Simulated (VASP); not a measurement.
SmH3: relaxation of cell and atoms with PBE

The system is SmH3.

```
Sm H
1.0
     3.35785   -0.02379   -0.00294
    -0.02379    3.44453    0.01375
    -0.00588    0.02750    6.92349
Sm H
2 6
Direct
  0.05256 0.95310 0.02580
  0.05924 0.02712 0.49353
  0.48176 0.48032 0.98215
  0.52901 0.48536 0.51232
  0.48365 0.06902 0.24847
  0.47482 0.00042 0.74008
  0.92788 0.50344 0.24999
  0.99108 0.48122 0.74766
```

- Program: VASP 6.6.1
- Task: relaxation of cell and atoms
- Functional: PBE
- Potentials or basis: VASP PAW PBE potentials, release 64 (Sm_3, H), 4f in core
- Cutoff: 500 eV
- k mesh: 6 × 6 × 4
- Occupations: gaussian, width 0.2 eV
- Spin: no spin polarisation
- Dipole correction: no
- Further INCAR settings: ALGO = Normal; EDIFF = 1e-07; IBRION = 2; EDIFFG = -0.025; NSW = 80; ISIF = 3

```
Relaxed volume                        : 9.86 Å³/atom
Relaxed cell                          : a = 3.402 Å, b = 3.404 Å, c = 6.810 Å, α = 89.99°, β = 90.04°, γ = 90.00°
Space group after relaxing (to 0.1 Å) : Pm-3m (No. 221)
Energy gained by relaxing             : 96.8 meV/atom
Ionic steps                           : 13
Pressure after relaxing               : 0.0 GPa
Largest force after relaxing          : 0.019 eV/Å
Band gap on the k mesh                : zero (bands 14 and 15 overlap by 0.08 eV)
```

Forces in eV/Å, atoms in the order of the input:
```
Sm   0.000 -0.019  0.001
Sm  -0.005  0.005 -0.006
H    0.010  0.010  0.008
H   -0.007 -0.009  0.001
H    0.009  0.005 -0.011
H   -0.012  0.007  0.006
H    0.002 -0.005 -0.001
H    0.003  0.006  0.001
```

Stress tensor (GPa, compression positive):
```
 0.09  0.00  0.04
 0.00 -0.02 -0.01
 0.04 -0.01  0.05
```

The path:
| step | energy change (eV) | largest force (eV/Å) | pressure (GPa) | volume (Å³) |
| --- | --- | --- | --- | --- |
| 1 | 0.0000 | 2.7632 | 1.35 | 80.07 |
| 2 | -0.4589 | 0.8891 | -0.98 | 81.04 |
| 3 | -0.5108 | 0.9224 | -1.62 | 81.50 |
| 4 | -0.6172 | 0.5721 | -0.97 | 80.34 |
| 5 | -0.7116 | 0.3013 | 1.64 | 77.49 |
| 6 | -0.7132 | 0.2314 | 1.27 | 77.80 |
| 7 | -0.7495 | 0.1738 | 0.36 | 78.64 |
| 8 | -0.7553 | 0.1616 | -0.12 | 79.13 |
| 9 | -0.7638 | 0.1188 | -0.17 | 79.14 |
| 10 | -0.7692 | 0.1865 | -0.22 | 79.15 |
| 11 | -0.7732 | 0.0852 | 0.09 | 78.82 |
| 12 | -0.7733 | 0.0649 | 0.06 | 78.85 |
| 13 | -0.7743 | 0.0191 | 0.04 | 78.87 |

Final structure:
```
Sm H
1.0
     3.40191    0.00002   -0.00169
    -0.00007    3.40440    0.00028
    -0.00147    0.00086    6.80978
Sm H
2 6
Cartesian
  3.4010 0.0063 -0.0016
  0.0011 3.4019 3.4058
  1.6936 1.6975 6.8055
  1.7051 1.7083 3.4043
  1.6982 3.4039 1.7051
  1.7037 3.4024 5.1058
  3.4001 1.7043 1.7010
  3.4004 1.7011 5.1061
```

Levels at points of the mesh, in eV from the Fermi level:
```
           k point  band 10  band 11  band 12  band 13  band 14  band 15  band 16  band 17  band 18  band 19
(0.00, 0.00, 0.00)    -4.84    -4.09    -2.84    -2.84     0.06     0.19     2.46     2.47     5.59     5.59
(0.50, 0.00, 0.00)    -4.84    -4.08    -1.99    -1.98    -0.02     0.06     0.18     2.45     2.46     3.12
(0.00, 0.50, 0.00)    -4.84    -4.09    -1.99    -1.98    -0.03     0.06     0.19     2.46     2.47     3.13
(0.50, 0.50, 0.00)    -4.38    -4.38    -4.37    -1.99    -1.98    -0.02     3.12     3.12     4.33     7.35
(0.00, 0.00, 0.50)    -6.68    -2.80    -2.79    -2.09    -2.08     3.47     3.48     3.59     3.60     3.60
(0.50, 0.00, 0.50)    -4.52    -3.70    -3.69    -1.55    -1.54     0.77     0.78     2.76     2.77     4.22
(0.00, 0.50, 0.50)    -4.52    -3.70    -3.70    -1.54    -1.54     0.77     0.77     2.77     2.78     4.23
(0.50, 0.50, 0.50)    -4.78    -3.41    -3.40    -3.40    -3.40     2.29     2.29     5.19     5.19     5.20
```

It took 6.6 min on 1 thread of AMD EPYC 9R45 96-Core Processor (Zen 5) (shared host), peak memory 0.23 GiB.

Caveat: spin-orbit coupling is left out, which moves the levels of the heavy elements; the 4f electrons are frozen in the core, so they carry no moment and show no levels. Spin polarisation is off, so any magnetic state and its effect on volume and gap are missing.
